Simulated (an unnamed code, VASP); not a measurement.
**Two plane-wave programs on Ga4As3P**

```xyz
8
Lattice="5.6829 0.0000 0.0000 0.0000 5.6829 0.0000 0.0000 0.0000 5.6829" Properties=species:S:1:pos:R:3 pbc="T T T"
Ga    1.3941    4.2888    1.3941
Ga    1.3941    1.3941    4.2888
Ga    4.2888    4.2888    4.2888
Ga    4.2888    1.3941    1.3941
P     0.0000    0.0000    0.0000
As    0.0000    2.8415    2.8415
As    2.8415    2.8415    0.0000
As    2.8415    0.0000    2.8415
```

Alike in both runs: functional PBE; k mesh 6 × 6 × 6; occupations gaussian, width 0.02 eV; no spin polarisation.

The unnamed code relaxed the structure, and its values are those at the end. VASP's run is a single point on that final structure, the one shown.

```csv
,VASP,unnamed code
version,VASP 6.6.1,unnamed code
potentials or method,"VASP PAW PBE potentials, release 64 (Ga_d, P, As)","scalar-relativistic, plane waves, PAW"
plane-wave cutoff (eV),520,420
valence electrons in the cell,72,102
```

|  | VASP | unnamed code | unnamed code less VASP |
| --- | --- | --- | --- |
| gap on the k mesh at the Fermi level (eV) | 0.49 | 0.49 | -0.001 |
| least direct gap on the mesh (eV) | 0.49 | 0.49 | -0.001 |
| pressure (GPa) | 0.2 | 0.0 | -0.14 |

VASP's potentials hold 72 valence electrons a cell and the unnamed code's 102, so a difference there can come from the potentials and not from the codes.

Time and hardware:

- unnamed code: 22 s of wall time on 1 thread of an AMD EPYC 9R45 (Zen 5), started by `dft run input.yaml --threads 1 --pin off --max-ram 2560MiB --backend cpu --events-out ev --progress --plain --runs-dir out`.

Each time is that of a single run on a shared host, so it is rough. The unnamed code's time covers its whole relaxation, of 3 steps. The unnamed code was a development build.
